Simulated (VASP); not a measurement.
# CoSn (P6/mmm) in VASP: a series of runs

CoSn is run at these levels: r2SCAN; tasks: single point.

Program: VASP 6.6.1. These are calculated values, not measurements. Logs are shortened: lines on timing, memory, paths and dates and some standing lists are left out, and cuts for length are marked.

## 1. The cell of the first run

It takes space group P6/mmm (No. 191, hexagonal). Conventional cell: a = 5.248 Å, b = 5.248 Å, c = 4.191 Å, α = 90.00°, β = 90.00°, γ = 120.00°. Co (site symmetry mmm) has 6 Sn at 2.59 to 2.62 Å and 4 Co at 2.62 Å within 3.4 Å. Sn (site symmetry -6m2) has 6 Co at 2.59 Å and 3 Sn at 3.03 Å within 3.4 Å. Sn (site symmetry 6/mmm) has 6 Co at 2.62 Å within 3.5 Å.

## 2. Single point, r2SCAN, collinear spin (16.66 Å³/atom)

POSCAR

```
CoSn
1.0
    5.2478104269      0.0000000000      0.0000000000
   -2.6239052134      4.5447371439      0.0000000000
    0.0000000000      0.0000000000      4.1907936461
Co Sn
3 3
Direct
    0.0000000000      0.5000000000      0.0000000000
    0.5000000000      0.5000000000      0.0000000000
    0.5000000000      0.0000000000      0.0000000000
    0.6666666667      0.3333333333      0.5000000000
    0.3333333333      0.6666666667      0.5000000000
    0.0000000000      0.0000000000      0.0000000000
```

INCAR.step1

```
SYSTEM = CoSn
ALGO = Normal
EDIFF = 1E-5
ENCUT = 660
GGA = PE
GGA_COMPAT = .FALSE.
ISMEAR = 0
ISPIN = 2
KPAR = 4
LASPH = .TRUE.
LCHARG = .FALSE.
LMAXMIX = 4
LREAL = .FALSE.
LWAVE = .TRUE.
MAGMOM = 0.05 0.05 0.05 0 0 0
NBANDS = 48
NELM = 200
PREC = Accurate
SIGMA = 0.05
```

INCAR.step2

```
SYSTEM = CoSn
ALGO = Normal
EDIFF = 1E-6
ENCUT = 660
GGA_COMPAT = .FALSE.
ISIF = 2
ISMEAR = 0
ISPIN = 2
ISTART = 1
KPAR = 4
LASPH = .TRUE.
LCHARG = .FALSE.
LMAXMIX = 4
LMIXTAU = .TRUE.
LORBIT = 11
LREAL = .FALSE.
LWAVE = .FALSE.
MAGMOM = 0.05 0.05 0.05 0 0 0
METAGGA = R2SCAN
NBANDS = 48
NELM = 200
PREC = Accurate
SIGMA = 0.05
```

KPOINTS

```
k-points
0
G
  10 10 10
  0 0 0
```

Potentials or basis: VASP PAW PBE potentials, release 64 (Co, Sn_d).

The run is started by

```
$ cat potpaw_PBE.64/Co/POTCAR potpaw_PBE.64/Sn_d/POTCAR > POTCAR
$ cp INCAR.step1 INCAR
$ mpirun -np 4 vasp_std > vasp.out
$ cp INCAR.step2 INCAR
$ mpirun -np 4 vasp_std > vasp.out
```

OUTCAR:

```text
SYSTEM = CoSn
   EDIFF = 1E-6
   ENCUT = 660
   ISIF = 2
   ISMEAR = 0
   ISPIN = 2
   ISTART = 1
   LASPH = .TRUE.
   LORBIT = 11
   LREAL = .FALSE.
   METAGGA = R2SCAN
   NELM = 200
   PREC = Accurate

 ion  position               nearest neighbor table
   1  0.000  0.500  0.000-   4 2.59   5 2.59   4 2.59   5 2.59   6 2.62   6 2.62   3 2.62   3 2.62
                             2 2.62   2 2.62
   2  0.500  0.500  0.000-   4 2.59   5 2.59   4 2.59   5 2.59   3 2.62   3 2.62   6 2.62   6 2.62
                             1 2.62   1 2.62
   3  0.500  0.000  0.000-   4 2.59   5 2.59   4 2.59   5 2.59   2 2.62   2 2.62   1 2.62   1 2.62
                             6 2.62   6 2.62
   4  0.667  0.333  0.500-   3 2.59   3 2.59   1 2.59   1 2.59   2 2.59   2 2.59   5 3.03   5 3.03
                             5 3.03   6 3.68   6 3.68   6 3.68   6 3.68   6 3.68   6 3.68
   5  0.333  0.667  0.500-   3 2.59   3 2.59   1 2.59   1 2.59   2 2.59   2 2.59   4 3.03   4 3.03
                             4 3.03   6 3.68   6 3.68   6 3.68   6 3.68   6 3.68   6 3.68
   6  0.000  0.000  0.000-   1 2.62   1 2.62   2 2.62   2 2.62   3 2.62   3 2.62   5 3.68   4 3.68
                             5 3.68   4 3.68   4 3.68   4 3.68   5 3.68   5 3.68   4 3.68   5 3.68

  LATTYP: Found a hexagonal cell.
 ALAT       =     5.2478104269
 C/A-ratio  =     0.7985794656

  Lattice vectors:

 A1 = (   5.2478104269,   0.0000000000,   0.0000000000)
 A2 = (  -2.6239052134,   4.5447371439,   0.0000000000)
 A3 = (   0.0000000000,   0.0000000000,   4.1907936461)

Analysis of symmetry for initial positions (statically):
=====================================================================
 Subroutine PRICEL returns:
 Original cell was already a primitive cell.

 Routine SETGRP: Setting up the symmetry group for a
 hexagonal supercell.

 Subroutine GETGRP returns: Found 24 space group operations
 (whereof 24 operations were pure point group operations)
 out of a pool of 24 trial point group operations.

The static configuration has the point symmetry D_6h.

Analysis of symmetry for dynamics (positions and initial velocities):
=====================================================================
 Subroutine PRICEL returns:
 Original cell was already a primitive cell.

 Routine SETGRP: Setting up the symmetry group for a
 hexagonal supercell.

 Subroutine GETGRP returns: Found 24 space group operations
 (whereof 24 operations were pure point group operations)
 out of a pool of 24 trial point group operations.

The dynamic configuration has the point symmetry D_6h.

Analysis of structural, dynamic, and magnetic symmetry:
[... 161 lines left out ...]

 Free energy of the ion-electron system (eV)
  ---------------------------------------------------
  ext. energy  EPLUGINS =         0.00000000
  ---------------------------------------------------
  free energy    TOTEN  =      -113.67473580 eV

  energy without entropy =     -113.67341746  energy(sigma->0) =     -113.67407663

 E-fermi :  10.0444     XC(G=0): -12.8852

 val. band max:       10.0405192510   @ k =   0.0000   0.0000   0.5000
 cond. band min:      10.0875575881   @ k =   0.4000   0.2000   0.2000
 fundamental gap:      0.0470383372
 Fermi energy:        10.0444078061

 spin component 1

 k-point     1 :       0.0000    0.0000    0.0000
  band No.  band energies     occupation
      1     -12.1987      1.00000
      2     -12.0715      1.00000
      3     -12.0715      1.00000
      4     -12.0191      1.00000
      5     -12.0191      1.00000
      6     -11.9255      1.00000
[... 1165 lines left out ...]
     45      16.9163      0.00000
     46      17.4990      0.00000

 [... further k-points ...]

 spin component 2

 k-point     1 :       0.0000    0.0000    0.0000
  band No.  band energies     occupation
      1     -12.1987      1.00000
      2     -12.0715      1.00000
      3     -12.0715      1.00000
      4     -12.0191      1.00000
      5     -12.0191      1.00000
      6     -11.9255      1.00000
[... 1165 lines left out ...]
     45      16.9163      0.00000
     46      17.4990      0.00000

 [... further k-points ...]

 [bands above 46 left out]

------------------------ aborting loop because EDIFF is reached ----------------------------------------

  FORCE on cell =-STRESS in cart. coord.  units (eV):
  Direction    XX          YY          ZZ          XY          YZ          ZX
  --------------------------------------------------------------------------------------
  -------------------------------------------------------------------------------------
  Total       -0.1063799     -0.1063799     -0.1403845     -0.0000000      0.0000000     -0.0000000
  in kB       -1.7052463     -1.7052463     -2.2503316     -0.0000000      0.0000000     -0.0000000
  external PRESSURE =      -1.8869414 kB  Pullay stress =       0.0000000 kB

 VOLUME and BASIS-vectors are now :
 -----------------------------------------------------------------------------
  energy-cutoff  :      660.00
  volume of cell :       99.95
      direct lattice vectors                 reciprocal lattice vectors
     5.247810427  0.000000000  0.000000000     0.190555664  0.110017364  0.000000000
    -2.623905213  4.544737144  0.000000000     0.000000000  0.220034728  0.000000000
     0.000000000  0.000000000  4.190793646     0.000000000  0.000000000  0.238618287

 POSITION                                       TOTAL-FORCE (eV/Angst)
 -----------------------------------------------------------------------------------
     -1.31195      2.27237      0.00000        -0.000000      0.000000      0.000000
      1.31195      2.27237      0.00000        -0.000000      0.000000      0.000000
      2.62391      0.00000      0.00000        -0.000000      0.000000      0.000000
      2.62391      1.51491      2.09540        -0.000000      0.000000      0.000000
     -0.00000      3.02982      2.09540         0.000000     -0.000000     -0.000000
      0.00000      0.00000      0.00000        -0.000000      0.000000      0.000000
 -----------------------------------------------------------------------------------
    total drift:                               -0.000000      0.000000      0.000000

  FREE ENERGIE OF THE ION-ELECTRON SYSTEM (eV)
  ---------------------------------------------------
  free  energy   TOTEN  =      -113.6747357977 eV

  energy  without entropy=     -113.6734174612  energy(sigma->0) =     -113.67407663

 total charge

# of ion       s       p       d       tot
------------------------------------------
    1        0.422   0.504   7.483   8.409
    2        0.422   0.504   7.483   8.409
    3        0.422   0.504   7.483   8.409
    4        1.099   1.325  10.076  12.499
    5        1.099   1.325  10.076  12.499
    6        1.133   1.163  10.045  12.342
--------------------------------------------------
tot          4.596   5.324  52.645  62.566

 magnetization (x)

# of ion       s       p       d       tot
------------------------------------------
    1       -0.000   0.000   0.000   0.000
    2       -0.000   0.000   0.000   0.000
    3       -0.000   0.000   0.000   0.000
    4        0.000   0.000  -0.000   0.000
    5        0.000   0.000  -0.000   0.000
    6        0.000   0.000  -0.000   0.000
--------------------------------------------------
tot          0.000   0.000   0.000   0.000
```

OSZICAR.step1:

```text
N       E                     dE             d eps       ncg     rms          rms(c)
DAV:   1     0.765767117057E+03    0.76577E+03   -0.35285E+04 16608   0.265E+03
DAV:   2     0.939290978111E+02   -0.67184E+03   -0.64118E+03 16128   0.648E+02
DAV:   3    -0.286699858781E+02   -0.12260E+03   -0.11851E+03 16568   0.232E+02
DAV:   4    -0.355651525549E+02   -0.68952E+01   -0.68633E+01 18736   0.597E+01
DAV:   5    -0.357615652625E+02   -0.19641E+00   -0.19638E+00 21616   0.927E+00    0.147E+01
DAV:   6    -0.370256594259E+02   -0.12641E+01   -0.19685E+01 19672   0.460E+01    0.146E+01
DAV:   7    -0.334680387100E+02    0.35576E+01   -0.11585E+01 19368   0.356E+01    0.499E+00
DAV:   8    -0.332335748840E+02    0.23446E+00   -0.11068E+00 18888   0.742E+00    0.113E+00
DAV:   9    -0.332212714449E+02    0.12303E-01   -0.11151E-01 19280   0.340E+00    0.350E-01
DAV:  10    -0.332207444360E+02    0.52701E-03   -0.13540E-02 18752   0.923E-01    0.190E-01
DAV:  11    -0.332205559949E+02    0.18844E-03   -0.83842E-04 21440   0.212E-01    0.635E-02
DAV:  12    -0.332205935078E+02   -0.37513E-04   -0.11448E-04 18280   0.859E-02    0.283E-02
DAV:  13    -0.332205954434E+02   -0.19356E-05   -0.89429E-06 12800   0.214E-02
   1 F= -.33220595E+02 E0= -.33219795E+02  d E =-.160135E-02  mag=    -0.0000
```

It took 18 min on 4 MPI ranks of Intel Xeon Platinum 8488C (Sapphire Rapids), shared host; peak memory 0.94 GiB.

Results:

| Item | Value |
| --- | --- |
| Free energy | -113.6747 eV |
| Pressure | -0.2 GPa |
| Net moment | 0.00 μB per cell |
| Valence electrons inside the program's atomic spheres | Co 8.41; Sn 12.50, 12.34 (each value once) |

Caveat: the PAW data sets were made with another functional, which shifts forces and pressure a little; spin-orbit coupling is left out, which moves the levels of the heavy elements.

## 3. Single point, r2SCAN

This run uses another cell than the first one, of 16.60 Å³/atom.

Edit POSCAR of step 2 so:

```diff
@@ -2,5 +2,5 @@
 1.0
-    5.2478104269      0.0000000000      0.0000000000
-   -2.6239052134      4.5447371439      0.0000000000
-    0.0000000000      0.0000000000      4.1907936461
+    5.2421481741      0.0000000000      0.0000000000
+   -2.6210740871      4.5398334892      0.0000000000
+    0.0000000000      0.0000000000      4.1862718873
 Co Sn
```

INCAR.step1

```
SYSTEM = CoSn
PREC     = Accurate       ! precision mode
ENCUT    = 660            ! plane-wave cutoff, eV
ISMEAR   = 0              ! smearing method
SIGMA    = 0.05           ! smearing width, eV
LREAL    = .FALSE.        ! projectors in reciprocal space
LASPH    = .TRUE.         ! aspherical terms in the spheres
NELM     = 120            ! most SCF steps
NBANDS   = 44             ! bands
GGA      = PE             ! functional
ALGO     = Normal         ! electronic algorithm
EDIFF    = 1E-5           ! SCF threshold, eV
LWAVE    = .TRUE.         ! write WAVECAR
LCHARG   = .FALSE.        ! write CHGCAR
GGA_COMPAT= .FALSE.
```

INCAR.step2

```
SYSTEM = CoSn
PREC     = Accurate       ! precision mode
ENCUT    = 660            ! plane-wave cutoff, eV
EDIFF    = 1E-6           ! SCF threshold, eV
ISMEAR   = 0              ! smearing method
SIGMA    = 0.05           ! smearing width, eV
LREAL    = .FALSE.        ! projectors in reciprocal space
LASPH    = .TRUE.         ! aspherical terms in the spheres
NELM     = 120            ! most SCF steps
ALGO     = Normal         ! electronic algorithm
ISIF     = 2              ! what is computed and relaxed
LWAVE    = .FALSE.        ! write WAVECAR
LCHARG   = .FALSE.        ! write CHGCAR
METAGGA  = R2SCAN         ! meta-GGA
LMIXTAU  = .TRUE.       
NBANDS   = 44             ! bands
ISTART   = 1            
GGA_COMPAT= .FALSE.
```

KPOINTS

```
regular mesh
0
G
  10 10 10
  0 0 0
```

Potentials or basis: VASP PAW PBE potentials, release 64 (Co, Sn_d).

The run is started by

```
$ cat potpaw_PBE.64/Co/POTCAR potpaw_PBE.64/Sn_d/POTCAR > POTCAR
$ cp INCAR.step1 INCAR
$ mpirun -np 1 vasp_std > vasp.out
$ cp INCAR.step2 INCAR
$ mpirun -np 1 vasp_std > vasp.out
```

OUTCAR:

```text
SYSTEM = CoSn
   PREC = Accurate
   ENCUT = 660
   EDIFF = 1E-6
   ISMEAR = 0
   LREAL = .FALSE.
   LASPH = .TRUE.
   NELM = 120
   ISIF = 2
   METAGGA = R2SCAN
   ISTART = 1

 ion  position               nearest neighbor table
   1  0.000  0.500  0.000-   4 2.58   5 2.58   4 2.58   5 2.58   3 2.62   3 2.62   2 2.62   2 2.62
                             6 2.62   6 2.62
   2  0.500  0.500  0.000-   4 2.58   5 2.58   4 2.58   5 2.58   6 2.62   6 2.62   1 2.62   1 2.62
                             3 2.62   3 2.62
   3  0.500  0.000  0.000-   4 2.58   5 2.58   4 2.58   5 2.58   1 2.62   1 2.62   6 2.62   6 2.62
                             2 2.62   2 2.62
   4  0.667  0.333  0.500-   1 2.58   1 2.58   3 2.58   3 2.58   2 2.58   2 2.58   5 3.03   5 3.03
                             5 3.03   6 3.68   6 3.68   6 3.68   6 3.68   6 3.68   6 3.68
   5  0.333  0.667  0.500-   1 2.58   1 2.58   3 2.58   3 2.58   2 2.58   2 2.58   4 3.03   4 3.03
                             4 3.03   6 3.68   6 3.68   6 3.68   6 3.68   6 3.68   6 3.68
   6  0.000  0.000  0.000-   2 2.62   2 2.62   3 2.62   3 2.62   1 2.62   1 2.62   5 3.68   4 3.68
                             5 3.68   4 3.68   4 3.68   5 3.68   5 3.68   4 3.68   5 3.68   5 3.68

  LATTYP: Found a hexagonal cell.
 ALAT       =     5.2421481741
 C/A-ratio  =     0.7985794656

  Lattice vectors:

 A1 = (   5.2421481741,   0.0000000000,   0.0000000000)
 A2 = (  -2.6210740871,   4.5398334892,   0.0000000000)
 A3 = (   0.0000000000,   0.0000000000,   4.1862718873)

Analysis of symmetry for initial positions (statically):
=====================================================================
 Subroutine PRICEL returns:
 Original cell was already a primitive cell.

 Routine SETGRP: Setting up the symmetry group for a
 hexagonal supercell.

 Subroutine GETGRP returns: Found 24 space group operations
 (whereof 24 operations were pure point group operations)
 out of a pool of 24 trial point group operations.

The static configuration has the point symmetry D_6h.

Analysis of symmetry for dynamics (positions and initial velocities):
[... 143 lines left out ...]
   LORBIT       =      0    0 simple, 1 ext, 2 COOP (PROOUT), +10 PAW based schemes
   METAGGA = R2SCAN    functional components
   LHFCALC =     F    Hartree Fock is set to
   AEXX    =    0.0000 exact exchange contribution
   IVDW    =     0    specifies the selected vdW correction
   LEPSILON=     F    determine dielectric tensor
   LRPA    =     F    only Hartree local field effects (RPA)
 non-spin polarized calculation
 Gauss-broadening in eV      SIGMA  =   0.05
  energy-cutoff  :      660.00
  volume of cell :       99.63
 maximum number of plane-waves:      3856
 NGX is ok and might be reduce to    48

 number of electron      68.9999996 magnetization

 Free energy of the ion-electron system (eV)
  ---------------------------------------------------
  ext. energy  EPLUGINS =         0.00000000
  ---------------------------------------------------
  free energy    TOTEN  =      -113.67456617 eV

  energy without entropy =     -113.67325352  energy(sigma->0) =     -113.67390985

 E-fermi :  10.0902     XC(G=0): -12.9047

 val. band max:       10.0842028645   @ k =   0.0000   0.0000   0.5000
 cond. band min:      10.1341206158   @ k =   0.4000   0.2000   0.2000
 fundamental gap:      0.0499177513
 Fermi energy:        10.0902157348

 k-point     1 :       0.0000    0.0000    0.0000
  band No.  band energies     occupation
      1     -12.1542      2.00000
      2     -12.0267      2.00000
      3     -12.0267      2.00000
      4     -11.9761      2.00000
      5     -11.9761      2.00000
      6     -11.8831      2.00000
[... 1117 lines left out ...]
     43      15.5267      0.00000
     44      16.8639      0.00000

 [... further k-points ...]

------------------------ aborting loop because EDIFF is reached ----------------------------------------

  FORCE on cell =-STRESS in cart. coord.  units (eV):
  Direction    XX          YY          ZZ          XY          YZ          ZX
  --------------------------------------------------------------------------------------
  -------------------------------------------------------------------------------------
  Total        0.1815656      0.1815656      0.1496337     -0.0000000      0.0000000      0.0000000
  in kB        2.9198960      2.9198960      2.4063746     -0.0000000      0.0000000      0.0000000
  external PRESSURE =       2.7487222 kB  Pullay stress =       0.0000000 kB

 VOLUME and BASIS-vectors are now :
 -----------------------------------------------------------------------------
  energy-cutoff  :      660.00
  volume of cell :       99.63
      direct lattice vectors                 reciprocal lattice vectors
     5.242148174  0.000000000  0.000000000     0.190761491  0.110136198  0.000000000
    -2.621074087  4.539833489  0.000000000     0.000000000  0.220272396  0.000000000
     0.000000000  0.000000000  4.186271887     0.000000000  0.000000000  0.238876028

 POSITION                                       TOTAL-FORCE (eV/Angst)
 -----------------------------------------------------------------------------------
     -1.31054      2.26992      0.00000         0.000000      0.000000      0.000000
      1.31054      2.26992      0.00000         0.000000      0.000000      0.000000
      2.62107      0.00000      0.00000         0.000000      0.000000      0.000000
      2.62107      1.51328      2.09314        -0.000000     -0.000000      0.000000
     -0.00000      3.02656      2.09314         0.000000      0.000000      0.000000
      0.00000      0.00000      0.00000         0.000000      0.000000      0.000000
 -----------------------------------------------------------------------------------
    total drift:                               -0.000000      0.000000      0.000000

  FREE ENERGIE OF THE ION-ELECTRON SYSTEM (eV)
  ---------------------------------------------------
  free  energy   TOTEN  =      -113.6745661748 eV

  energy  without entropy=     -113.6732535249  energy(sigma->0) =     -113.67390985
```

OSZICAR.step1:

```text
N       E                     dE             d eps       ncg     rms          rms(c)
DAV:   1     0.750049830778E+03    0.75005E+03   -0.36204E+04  7500   0.290E+03
DAV:   2     0.855375262497E+02   -0.66451E+03   -0.64376E+03  7392   0.676E+02
DAV:   3    -0.291805482213E+02   -0.11472E+03   -0.11116E+03  7504   0.245E+02
DAV:   4    -0.355662427299E+02   -0.63857E+01   -0.63279E+01  8388   0.628E+01
DAV:   5    -0.357551174119E+02   -0.18887E+00   -0.18877E+00  9904   0.999E+00    0.146E+01
DAV:   6    -0.369576196742E+02   -0.12025E+01   -0.24346E+01  8748   0.499E+01    0.145E+01
DAV:   7    -0.334494185650E+02    0.35082E+01   -0.13501E+01  8452   0.385E+01    0.502E+00
DAV:   8    -0.332298398053E+02    0.21958E+00   -0.13355E+00  8056   0.832E+00    0.123E+00
DAV:   9    -0.332134955075E+02    0.16344E-01   -0.13940E-01  8636   0.412E+00    0.377E-01
DAV:  10    -0.332130262565E+02    0.46925E-03   -0.14346E-02  8192   0.101E+00    0.226E-01
DAV:  11    -0.332124637603E+02    0.56250E-03   -0.11868E-03  9700   0.315E-01    0.763E-02
DAV:  12    -0.332125241954E+02   -0.60435E-04   -0.22618E-04  8652   0.105E-01    0.231E-02
DAV:  13    -0.332125247954E+02   -0.60000E-06   -0.23205E-05  6552   0.501E-02
   1 F= -.33212525E+02 E0= -.33211730E+02  d E =-.158888E-02
```

Wall time 44 min (1 thread of Oxide Virtual Turin-like, shared host); peak memory 0.55 GiB.

Results:

| Quantity | Value |
| --- | --- |
| Free energy | -113.6746 eV |
| Pressure | 0.3 GPa |
| Band gap on the k mesh | zero (an odd number of electrons rules out a gap without spin polarisation) |

Caveat: the PAW data sets were made with another functional, which shifts forces and pressure a little; spin-orbit coupling is left out, which moves the levels of the heavy elements; the run has no spin polarisation. Spin polarisation is off, so any magnetic state and its effect on volume and gap are missing.

The gap in the log of VASP goes by the Fermi energy; the results here count the filled bands.